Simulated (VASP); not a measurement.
AlCo (rocksalt type), 2 atoms in the cell. Symmetry: Fm-3m, No. 225, cubic system. Conventional cell: a = 4.553 Å, b = 4.553 Å, c = 4.553 Å, α = 90.00°, β = 90.00°, γ = 90.00°. Co (site symmetry m-3m) has 6 Al at 2.28 Å within 3.0 Å. Al (site symmetry m-3m) has 6 Co at 2.28 Å within 3.0 Å. 

- Program: VASP 6.6.1
- Task: relaxation of cell and atoms
- Functional: PBE
- Potentials or basis: VASP PAW PBE potentials, release 64 (Co, Al)
- Cutoff: 600 eV
- k mesh: 14 × 14 × 14
- Occupations: fermi-dirac, width 0.08 eV
- Spin: no spin polarisation
- Target pressure: 25 GPa
- Dipole correction: no
- Further INCAR settings: ALGO = Normal; EDIFF = 1e-06; IBRION = 2; EDIFFG = -0.005; NSW = 32; ISIF = 3

Potentials or basis: VASP PAW PBE potentials, release 64 (Co, Al).

The run is started by

```sh
$ cat potpaw_PBE.64/Co/POTCAR potpaw_PBE.64/Al/POTCAR > POTCAR
$ mpirun -np 1 vasp_std > vasp.out
```

Hardware: 1 thread of Intel(R) Xeon(R) 6975P-C (Granite Rapids), on a shared host.

Question: Estimate the wall time of this run.

Answer: It took 20 s on 1 thread of Intel(R) Xeon(R) 6975P-C (Granite Rapids), on a shared host, peak memory 0.17 GiB. Counts: scf iterations 13, k points 104, ion steps 1.
